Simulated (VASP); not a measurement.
Write the native input for VASP 6.6.1 that does the following.

```yaml
Task: single point
Functional: PBE
Potentials_or_basis: VASP PAW PBE potentials, release 64 (Si, C)
Cutoff: 600 eV
k_mesh: 10 × 10 × 10
Occupations: gaussian, width 0.02 eV
Spin: no spin polarisation
Dipole_correction: no
Further_INCAR_settings: ALGO = Normal; EDIFF = 1e-06; NBANDS = 11
```

The structure of SiC lies in POSCAR:

```
SiC
1.0
    0.0000000000      2.1898716730      2.1898716730
    2.1898716730      0.0000000000      2.1898716730
    2.1898716730      2.1898716730      0.0000000000
Si C
1 1
Direct
    0.7500000000      0.7500000000      0.7500000000
    0.0000000000      0.0000000000      0.0000000000
```

One way to write it, as run:

INCAR

```
SYSTEM = SiC
PREC = Accurate ; ENCUT = 600
EDIFF = 1E-6 ; ISMEAR = 0
SIGMA = 0.02 ; LREAL = .FALSE.
LASPH = .TRUE. ; NELM = 120
ALGO = Normal ; ISIF = 2
LWAVE = .FALSE. ; LCHARG = .TRUE.
GGA = PE ; LELF = .TRUE.
LVHAR = .TRUE. ; NBANDS = 11
GGA_COMPAT = .FALSE.
```

KPOINTS

```
regular mesh
0
G
  10 10 10
  0 0 0
```

Potentials or basis: VASP PAW PBE potentials, release 64 (Si, C).

Command:

```bash
$ cat potpaw_PBE.64/Si/POTCAR potpaw_PBE.64/C/POTCAR > POTCAR
$ mpirun -np 1 vasp_std > vasp.out
```

Results of the run:

- Pressure: -0.2 GPa
- Band gap on the k mesh: 1.37 eV (least direct gap 4.53 eV)

Wall time 23 s on 1 thread of Intel Xeon 8481C (shared host), peak memory 0.15 GiB.
